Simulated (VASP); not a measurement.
# Li5NbO5 (C2/c) in VASP: electric field gradients with r2SCAN

Aim: the electric field gradients of Li5NbO5 with r2SCAN.

Program: VASP 6.6.1. These are calculated values, not measurements. Logs are shortened: lines on timing, memory, paths and dates and some standing lists are left out, and cuts for length are marked.

### 1 The cell of the first run

It takes space group C2/c (No. 15, monoclinic). The conventional cell has a = 5.753 Å, b = 9.395 Å, c = 9.092 Å, α = 90.00°, β = 104.54°, γ = 90.00°. Li (site symmetry 1) has 4 O at 1.94 to 2.12 Å and 2 Li at 2.44 to 2.51 Å within 2.6 Å. Li (site symmetry 1) has 5 O at 1.98 to 2.35 Å within 2.6 Å. Li (site symmetry 2) has 5 O at 2.01 to 2.09 Å and 4 Li at 2.51 to 2.64 Å within 2.7 Å. Within 2.5 Å of Nb (site symmetry 2) lie 5 O at 1.89 to 2.04 Å. Within 2.6 Å of O (site symmetry 1) lie 1 Nb at 1.93 Å and 4 Li at 1.94 to 2.09 Å. O (site symmetry 1) has 5 Li at 2.01 to 2.19 Å and 1 Nb at 2.04 Å within 2.7 Å. O (site symmetry 2) has 1 Nb at 1.89 Å and 5 Li at 2.01 to 2.35 Å within 2.5 Å.

### 2 Electric field gradients, r2SCAN

The input, POSCAR:

```
Li5NbO5
1.0
    2.8764760000     -4.6973190000      0.0000000000
    2.8764760000      4.6973190000      0.0000000000
   -2.2819990000      0.0000000000      8.8009800000
Li Nb O
10 2 10
Direct
    0.0414440000      0.6957800000      0.4387480000
    0.7766730000      0.5448810000      0.0422690000
    0.3279820000      0.6720180000      0.2500000000
    0.6957800000      0.0414440000      0.9387480000
    0.5448810000      0.7766730000      0.5422690000
    0.4551190000      0.2233270000      0.4577310000
    0.3042200000      0.9585560000      0.0612520000
    0.6720180000      0.3279820000      0.7500000000
    0.2233270000      0.4551190000      0.9577310000
    0.9585560000      0.3042200000      0.5612520000
    0.9121660000      0.0878340000      0.2500000000
    0.0878340000      0.9121660000      0.7500000000
    0.9837600000      0.3261710000      0.1054870000
    0.2032620000      0.4291820000      0.4113770000
    0.3261710000      0.9837600000      0.6054870000
    0.4291820000      0.2032620000      0.9113770000
    0.1136610000      0.8863390000      0.2500000000
    0.8863390000      0.1136610000      0.7500000000
    0.5708180000      0.7967380000      0.0886230000
    0.6738290000      0.0162400000      0.3945130000
    0.7967380000      0.5708180000      0.5886230000
    0.0162400000      0.6738290000      0.8945130000
```

The input, INCAR.step1:

```
SYSTEM = Li5NbO5
  PREC = Accurate
  ENCUT = 520
  ISMEAR = -1
  SIGMA = 0.02
  LREAL = Auto
  LASPH = .TRUE.
  NELM = 100
  NBANDS = 75
  GGA = PE
  ALGO = Normal
  EDIFF = 1E-4
  LWAVE = .TRUE.
  LCHARG = .FALSE.
```

The input, INCAR.step2:

```
SYSTEM = Li5NbO5
  PREC = Accurate
  ENCUT = 520
  EDIFF = 1E-8
  ISMEAR = -1
  SIGMA = 0.02
  LREAL = Auto
  LASPH = .TRUE.
  NELM = 100
  ALGO = Normal
  ISIF = 2
  LWAVE = .FALSE.
  LCHARG = .FALSE.
  METAGGA = R2SCAN
  LMIXTAU = .TRUE.
  LEFG = .TRUE.
  NBANDS = 75
  ISTART = 1
```

The input, KPOINTS:

```
regular mesh
0
G
  4 4 3
  0 0 0
```

Potentials or basis: VASP PAW PBE potentials, release 64 (Li_sv, Nb_sv, O).

Launch:

```
$ cat potpaw_PBE.64/Li_sv/POTCAR potpaw_PBE.64/Nb_sv/POTCAR potpaw_PBE.64/O/POTCAR > POTCAR
$ cp INCAR.step1 INCAR
$ mpirun -np 1 vasp_std > vasp.out
$ cp INCAR.step2 INCAR
$ mpirun -np 1 vasp_std > vasp.out
```

OUTCAR:

```text
SYSTEM = Li5NbO5
   PREC = Accurate
   ENCUT = 520
   EDIFF = 1E-8
   ISMEAR = -1
   LREAL = Auto
   LASPH = .TRUE.
   NELM = 100
   ISIF = 2
   METAGGA = R2SCAN
   ISTART = 1

 ion  position               nearest neighbor table
   1  0.041  0.696  0.439-  15 1.94  21 2.01  14 2.04  17 2.12  10 2.44   3 2.51
   2  0.777  0.545  0.042-  22 1.98  16 2.04  13 2.08  19 2.19
   3  0.328  0.672  0.250-  17 2.01  14 2.09  19 2.09  13 2.09  20 2.09   7 2.51   1 2.51
   4  0.696  0.041  0.939-  13 1.94  19 2.01  16 2.04  18 2.12   7 2.44   8 2.51
   5  0.545  0.777  0.542-  20 1.98  14 2.04  15 2.08  21 2.19
   6  0.455  0.223  0.458-  15 1.98  21 2.04  20 2.08  14 2.19
   7  0.304  0.959  0.061-  22 1.94  16 2.01  19 2.04  17 2.12   4 2.44   3 2.51
   8  0.672  0.328  0.750-  18 2.01  16 2.09  21 2.09  15 2.09  22 2.09  10 2.51   4 2.51
   9  0.223  0.455  0.958-  13 1.98  19 2.04  22 2.08  16 2.19
  10  0.959  0.304  0.561-  20 1.94  14 2.01  21 2.04  18 2.12   1 2.44   8 2.51
  11  0.912  0.088  0.250-  17 1.89  13 1.93  20 1.93  19 2.04  14 2.04
  12  0.088  0.912  0.750-  18 1.89  15 1.93  22 1.93  21 2.04  16 2.04
  13  0.984  0.326  0.105-  11 1.93   4 1.94   9 1.98   2 2.08   3 2.09
  14  0.203  0.429  0.411-  10 2.01   5 2.04   1 2.04  11 2.04   3 2.09   6 2.19
  15  0.326  0.984  0.605-  12 1.93   1 1.94   6 1.98   5 2.08   8 2.09
  16  0.429  0.203  0.911-   7 2.01   2 2.04   4 2.04  12 2.04   8 2.09   9 2.19
  17  0.114  0.886  0.250-  11 1.89   3 2.01   7 2.12   1 2.12
  18  0.886  0.114  0.750-  12 1.89   8 2.01  10 2.12   4 2.12
  19  0.571  0.797  0.089-   4 2.01   9 2.04   7 2.04  11 2.04   3 2.09   2 2.19
  20  0.674  0.016  0.395-  11 1.93  10 1.94   5 1.98   6 2.08   3 2.09
  21  0.797  0.571  0.589-   1 2.01   6 2.04  10 2.04  12 2.04   8 2.09   5 2.19
  22  0.016  0.674  0.895-  12 1.93   7 1.94   2 1.98   9 2.08   8 2.09

  LATTYP: Found a base centered monoclinic cell.
 ALAT       =     5.7529520000
 B/A-ratio  =     1.6330117129
 C/A-ratio  =     1.5804089344
 COS(beta)  =    -0.2509893091

  Lattice vectors:

 A1 = (   2.8764760000,  -4.6973190000,   0.0000000000)
 A2 = (   2.8764760000,   4.6973190000,   0.0000000000)
 A3 = (  -2.2819990000,   0.0000000000,   8.8009800000)

Analysis of symmetry for initial positions (statically):
=====================================================================
 Subroutine PRICEL returns:
 Original cell was already a primitive cell.

 Routine SETGRP: Setting up the symmetry group for a
 base centered monoclinic supercell.

 Subroutine GETGRP returns: Found  4 space group operations
 (whereof  2 operations were pure point group operations)
 out of a pool of  4 trial point group operations.

The static configuration has the point symmetry S_2 .
 The point group associated with its full space group is C_2h.

Analysis of symmetry for dynamics (positions and initial velocities):
=====================================================================
 Subroutine PRICEL returns:
 Original cell was already a primitive cell.

 Routine SETGRP: Setting up the symmetry group for a
 base centered monoclinic supercell.

 Subroutine GETGRP returns: Found  4 space group operations
 (whereof  2 operations were pure point group operations)
 out of a pool of  4 trial point group operations.

The dynamic configuration has the point symmetry S_2 .
 The point group associated with its full space group is C_2h.

 Subroutine INISYM returns: Found  4 space group operations
 (whereof  2 operations are pure point group operations),
 and found     1 'primitive' translations

----------------------------------------------------------------------------------------

                                     Primitive cell

  volume of cell :     237.8328

  direct lattice vectors                    reciprocal lattice vectors
     2.876476000 -4.697319000  0.000000000     0.173823804 -0.106443697  0.045070634
     2.876476000  4.697319000  0.000000000     0.173823804  0.106443697  0.045070634
    -2.281999000  0.000000000  8.800980000     0.000000000  0.000000000  0.113623710

  length of vectors
     5.508077702  5.508077702  9.092016740     0.208749461  0.208749461  0.113623710

  position of ions in fractional coordinates (direct lattice)
     0.041444000  0.695780000  0.438748000
     0.776673000  0.544881000  0.042269000
     0.327982000  0.672018000  0.250000000
     0.695780000  0.041444000  0.938748000
     0.544881000  0.776673000  0.542269000
     0.455119000  0.223327000  0.457731000
[... 14 lines left out ...]
     0.796738000  0.570818000  0.588623000
     0.016240000  0.673829000  0.894513000

[... 82 lines left out ...]
   ISPIN  =      1    spin polarized calculation?
   LNONCOLLINEAR =      F non collinear calculations
   LSORBIT =      F    spin-orbit coupling
   LASPH  =      T    aspherical Exc in radial PAW
   ENCUT  =  520.0 eV  38.22 Ry    6.18 a.u.  10.24 10.24 16.91*2*pi/ulx,y,z
   NELM   =    100;   NELMIN=  2; NELMDL=  0     # of ELM steps
   EDIFF  = 0.1E-07   stopping-criterion for ELM
   LREAL  =      T    real-space projection
   EDIFFG = 0.1E-06   stopping-criterion for IOM
   NSW    =      0    number of steps for IOM
   IBRION =     -1    ionic relax: 0-MD 1-quasi-New 2-CG
   NFREE  =      0    steps in history (QN), initial steepest desc. (CG)
   ISIF   =      2    stress and relaxation
   ISYM   =      2    0-nonsym 1-usesym 2-fastsym
   POTIM  = 0.5000    time-step for ionic-motion
   TEBEG  =    0.0;   TEEND  =   0.0 temperature during run
   PSTRESS=    0.0 pullay stress
   NELECT =     116.0000    total number of electrons
   NUPDOWN=      -1.0000    fix difference up-down
   EMIN   =  10.00;   EMAX   =-10.00  energy-range for DOS
   EFERMI =   0.00;   METHOD = LEGACY
   ISMEAR =    -1;   SIGMA  =   0.02  broadening in eV -4-tet -1-fermi 0-gaus
   EFERMI_NEDOS =   21; number of points for ismear=-14 and -15
   IALGO  =     38    algorithm
   IMIX   =      4    mixing-type and parameters
     AMIX     =   0.40;   BMIX     =  1.00
     AMIX_MAG =   1.60;   BMIX_MAG =  1.00
  volume/ion in A,a.u.               =      10.81        72.95
  Fermi-wavevector in a.u.,A,eV,Ry     =   1.288656  2.435206 22.594289  1.660633
  Thomas-Fermi vector in A             =   2.420596
   LORBIT       =      0    0 simple, 1 ext, 2 COOP (PROOUT), +10 PAW based schemes
   METAGGA = R2SCAN    functional components
   LHFCALC =     F    Hartree Fock is set to
   AEXX    =    0.0000 exact exchange contribution
   IVDW    =     0    specifies the selected vdW correction
   LEPSILON=     F    determine dielectric tensor
   LRPA    =     F    only Hartree local field effects (RPA)
 non-spin polarized calculation
  energy-cutoff  :      520.00
  volume of cell :      237.83
 maximum number of plane-waves:      6432
 NGX is ok and might be reduce to    42
   NGX = 21   NGY = 21   NGZ = 33

 number of electron     115.9999986 magnetization

 Free energy of the ion-electron system (eV)
  ---------------------------------------------------
  ext. energy  EPLUGINS =         0.00000000
  ---------------------------------------------------
  free energy    TOTEN  =      -187.49637556 eV

  energy without entropy =     -187.49637556  energy(sigma->0) =     -187.49637556

 E-fermi :   1.8398     XC(G=0):  -9.9875

 val. band max:        1.3215513621   @ k =   0.5000   0.5000   0.3333
 cond. band min:       5.6675142133   @ k =   0.0000   0.0000   0.0000
 fundamental gap:      4.3459628512
 Fermi energy:         1.8398201584

 k-point     1 :       0.0000    0.0000    0.0000
  band No.  band energies     occupation
      1     -54.5789      2.00000
      2     -54.5788      2.00000
      3     -43.1170      2.00000
      4     -43.1158      2.00000
      5     -43.0834      2.00000
      6     -43.0823      2.00000
[... 1230 lines left out ...]
     69       8.9145      0.00000
     70       9.1992      0.00000
 [bands above 70 left out]

------------------------ aborting loop because EDIFF is reached ----------------------------------------

  FORCE on cell =-STRESS in cart. coord.  units (eV):
  Direction    XX          YY          ZZ          XY          YZ          ZX
  --------------------------------------------------------------------------------------
  -------------------------------------------------------------------------------------
  Total      -10.0085085     -9.0039024     -9.8931586      0.0000000      0.0000000      0.1366949
  in kB      -67.4230053    -60.6554068    -66.6459428      0.0000000      0.0000000      0.9208549
  external PRESSURE =     -64.9081183 kB  Pullay stress =       0.0000000 kB

 VOLUME and BASIS-vectors are now :
 -----------------------------------------------------------------------------
  energy-cutoff  :      520.00
  volume of cell :      237.83
      direct lattice vectors                 reciprocal lattice vectors
     2.876476000 -4.697319000  0.000000000     0.173823804 -0.106443697  0.045070634
     2.876476000  4.697319000  0.000000000     0.173823804  0.106443697  0.045070634
    -2.281999000  0.000000000  8.800980000     0.000000000  0.000000000  0.113623710

 POSITION                                       TOTAL-FORCE (eV/Angst)
 -----------------------------------------------------------------------------------
      1.11938      3.07362      3.86141         0.082712     -0.090462      0.083898
      3.70496     -1.08880      0.37201        -0.030243      0.036256     -0.078479
      2.30598      1.61605      2.20024         0.000000      0.038029      0.000000
     -0.02161     -3.07362      8.26190         0.082712      0.090462      0.083898
      2.56396      1.08880      4.77250        -0.030243     -0.036256     -0.078479
      0.90699     -1.08880      4.02848         0.030243      0.036256      0.078479
[... 14 lines left out ...]
      2.59050     -1.06122      5.18046         0.478158      0.013558      0.394698
     -0.05631      3.08891      7.87259         0.495270      0.368141     -0.495662
 -----------------------------------------------------------------------------------
    total drift:                               -0.000000      0.000000      0.000000

  FREE ENERGIE OF THE ION-ELECTRON SYSTEM (eV)
  ---------------------------------------------------
  free  energy   TOTEN  =      -187.4963755587 eV

  energy  without entropy=     -187.4963755587  energy(sigma->0) =     -187.49637556

 Electric field gradients (V/A^2)
---------------------------------------------------------------------
 ion       V_xx      V_yy      V_zz      V_xy      V_xz      V_yz
---------------------------------------------------------------------
   1      -0.219     0.262    -0.043     0.151     0.390    -0.300
   2       0.111    -0.663     0.552     0.394    -0.377     0.268
   3      -0.634     0.903    -0.269    -0.000    -0.284     0.000
   4      -0.219     0.262    -0.043    -0.151     0.390     0.300
   5       0.111    -0.663     0.552    -0.394    -0.377    -0.268
   6       0.111    -0.663     0.552    -0.394    -0.377    -0.268
[... 14 lines left out ...]
  21      -7.026     8.240    -1.214    -5.138     4.225    -5.346
  22      -2.592     2.856    -0.265    -6.203   -17.983     4.760
---------------------------------------------------------------------

 Electric field gradients after diagonalization (V/A^2)
 (convention: |V_zz| > |V_xx| > |V_yy|)
----------------------------------------------------------------------
 ion       V_xx      V_yy      V_zz     asymmetry (V_yy - V_xx)/ V_zz
----------------------------------------------------------------------
   1       0.460     0.178    -0.637       0.443
   2       0.770     0.167    -0.936       0.644
   3      -0.789    -0.114     0.903       0.748
   4       0.460     0.178    -0.637       0.443
   5       0.770     0.167    -0.936       0.644
   6       0.770     0.167    -0.936       0.644
[... 14 lines left out ...]
  21      -9.574    -3.179    12.753       0.501
  22     -19.527    -0.533    20.060       0.947
----------------------------------------------------------------------

           NMR quadrupolar parameters

 Cq : quadrupolar parameter    Cq=e*Q*V_zz/h
 eta: asymmetry parameters     (V_yy - V_xx)/ V_zz
 Q  : nuclear electric quadrupole moment in mb (millibarn)
----------------------------------------------------------------------
 ion       Cq(MHz)       eta       Q (mb)
----------------------------------------------------------------------
   1      -0.002       0.443       1.000
   2      -0.002       0.644       1.000
   3       0.002       0.748       1.000
   4      -0.002       0.443       1.000
   5      -0.002       0.644       1.000
   6      -0.002       0.644       1.000
[... 14 lines left out ...]
  21       0.031       0.501       1.000
  22       0.049       0.947       1.000
----------------------------------------------------------------------
```

Wall time 31 min (1 thread of AMD EPYC 9R45 (Zen 5), shared host); peak memory 0.47 GiB.

Results:

- Free energy: -187.4964 eV
- Largest force: 0.821 eV/Å
- Band gap on the k mesh: 4.35 eV, indirect (least direct gap 4.40 eV)

Forces in eV/Å, atoms in the order of the input:
```
Li   0.083 -0.090  0.084
Li  -0.030  0.036 -0.078
Li   0.000  0.038  0.000
Li   0.083  0.090  0.084
Li  -0.030 -0.036 -0.078
Li   0.030  0.036  0.078
Li  -0.083 -0.090 -0.084
Li   0.000 -0.038  0.000
Li   0.030 -0.036  0.078
Li  -0.083  0.090 -0.084
Nb   0.000  0.010  0.000
Nb   0.000 -0.010  0.000
O   -0.495 -0.368  0.496
O   -0.478 -0.014 -0.395
O   -0.495  0.368  0.496
O   -0.478  0.014 -0.395
O    0.000  0.821  0.000
O    0.000 -0.821  0.000
O    0.478 -0.014  0.395
O    0.495 -0.368 -0.496
O    0.478  0.014  0.395
O    0.495  0.368 -0.496
```

Electric field gradients, principal values (V/Å²):
```
 atom    least   middle  greatest (by size)
 1 Li    0.178    0.460              -0.637
 2 Li    0.167    0.770              -0.936
 3 Li   -0.114   -0.789               0.903
 4 Li    0.178    0.460              -0.637
 5 Li    0.167    0.770              -0.936
 6 Li    0.167    0.770              -0.936
 7 Li    0.178    0.460              -0.637
 8 Li   -0.114   -0.789               0.903
 9 Li    0.167    0.770              -0.936
10 Li    0.178    0.460              -0.637
11 Nb  -38.524  -48.542              87.066
12 Nb  -38.524  -48.542              87.066
 13 O   -0.533  -19.527              20.060
 14 O   -3.179   -9.574              12.753
 15 O   -0.533  -19.527              20.060
 16 O   -3.179   -9.574              12.753
 17 O    1.282    3.552              -4.834
 18 O    1.282    3.552              -4.834
 19 O   -3.179   -9.574              12.753
 20 O   -0.533  -19.527              20.060
 21 O   -3.179   -9.574              12.753
 22 O   -0.533  -19.527              20.060
```

Caveat: the cutoff is under 1.25 times the usual one of these potentials, so pressure, stress and relaxed cells hold a basis-set (Pulay) error; without QUAD_EFG the Cq values of the log hold for a quadrupole moment of 1 mb, not for the nuclei; the PAW data sets were made with another functional, which shifts forces and pressure a little.
